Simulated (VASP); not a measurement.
Ta4Al: single point with PBE

Ta4Al:

```xyz
5
Lattice="2.3318 1.3462 4.7480 -2.3318 1.3462 4.7480 0.0000 -2.6925 4.7480" Properties=species:S:1:pos:R:3 pbc="T T T"
Ta    0.0000    0.0000    5.7108
Ta    0.0000    0.0000    8.5334
Ta    0.0000    0.0000   11.3563
Ta    0.0000    0.0000    2.8878
Al    0.0000    0.0000    0.0000
```

- Program: VASP 6.6.1
- Task: single point
- Functional: PBE
- Potentials or basis: VASP PAW PBE potentials, release 64 (Ta_pv, Al)
- Cutoff: 500 eV
- k mesh: 4 × 4 × 4
- Occupations: gaussian, width 0.2 eV
- Spin: no spin polarisation

```json
{"Pressure": "0.0 GPa", "Largest force": "0.040 eV/Å", "Band gap on the k mesh": "zero (an odd number of electrons rules out a gap without spin polarisation)"}
```

Forces on the atoms (eV/Å):
```
Ta   0.000  0.000 -0.004
Ta   0.000  0.000  0.004
Ta   0.000  0.000  0.040
Ta   0.000  0.000 -0.040
Al   0.000  0.000  0.000
```

Stress tensor (GPa, compression positive):
```
 0.27  0.00  0.00
 0.00  0.27  0.00
 0.00  0.00 -0.47
```

Levels at points of the mesh, in eV from the Fermi level:
| k point | band 22 | band 23 | band 24 | band 25 | band 26 | band 27 |
| --- | --- | --- | --- | --- | --- | --- |
| (0.00, 0.00, 0.00) | -0.73 | -0.73 | -0.40 | -0.08 | 1.92 | 1.92 |
| (0.50, 0.00, 0.00) | -0.57 | -0.55 | -0.27 | 0.36 | 1.29 | 1.74 |
| (0.50, 0.50, 0.00) | -0.48 | -0.06 | 0.04 | 0.33 | 0.39 | 2.23 |
| (0.50, 0.50, 0.50) | -0.67 | -0.55 | -0.55 | 1.86 | 1.86 | 3.20 |

Run time: 38 s on 1 thread of Intel Xeon 8481C, with other jobs on the host, peak memory 0.24 GiB.

Caveat: the k points lie up to 0.40 Å⁻¹ apart, too coarse for converged energies and pressures of a metal; spin-orbit coupling is left out, which moves the levels of the heavy elements.
